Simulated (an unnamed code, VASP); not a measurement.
## AlP: VASP beside the unnamed code

```
CELL_PARAMETERS angstrom
0.01358 2.72372 2.72372
2.72372 0.01358 2.72372
2.72372 2.72372 0.01358
ATOMIC_POSITIONS crystal
Al 0.99962 0.99962 0.99962
P 0.75038 0.75038 0.75038
```

Change from the starting cell: equal xy, yz and zx engineering shears of +0.5 %, PAW files.

Alike in both runs: functional LDA; k mesh 8 × 8 × 8; no spin polarisation.

The unnamed code relaxed the structure, and its values are those at the end. VASP's run is a single point on that final structure, the one shown.

|  | VASP | unnamed code |
| --- | --- | --- |
| version | VASP 6.6.1 | unnamed code |
| potentials or method | VASP PAW LDA potentials, release 64 (Al, P) | PAW with the unnamed code's default frozen-core files, scalar-relativistic |
| plane-wave cutoff (eV) | 500 | 420 |
| occupations | gaussian, width 0.01 eV | fixed |
| valence electrons in the cell | 8 | 8 |

The unnamed code gave:

| Property | Result |
| --- | --- |
| gap on the k mesh at the Fermi level (eV) | 1.40 |
| pressure (GPa) | 0.0 |

Task: Estimate VASP's values.

Result: gap on the k mesh at the Fermi level (eV): 1.39; pressure (GPa): 0.1.

LDA's correlation is that of Perdew and Zunger in VASP and of Perdew and Wang (1992) in the unnamed code.

Run times:

|  | VASP | unnamed code |
| --- | --- | --- |
| wall time | not given | 5.5 s |
| run on | 1 core | 1 thread |
| processor | Intel Xeon 8259CL | Arm Neoverse V2 |
| launch command | `mpirun -np 1 vasp_std > vasp.out` | `dft run input.yaml --threads 1 --pin off --max-ram 3072MiB --backend cpu --events-out ev --progress --plain --runs-dir out` |

Each time is that of a single run on a host shared with other jobs, which can slow it. The unnamed code's time covers its whole relaxation, of 3 steps. The unnamed code was a development build.
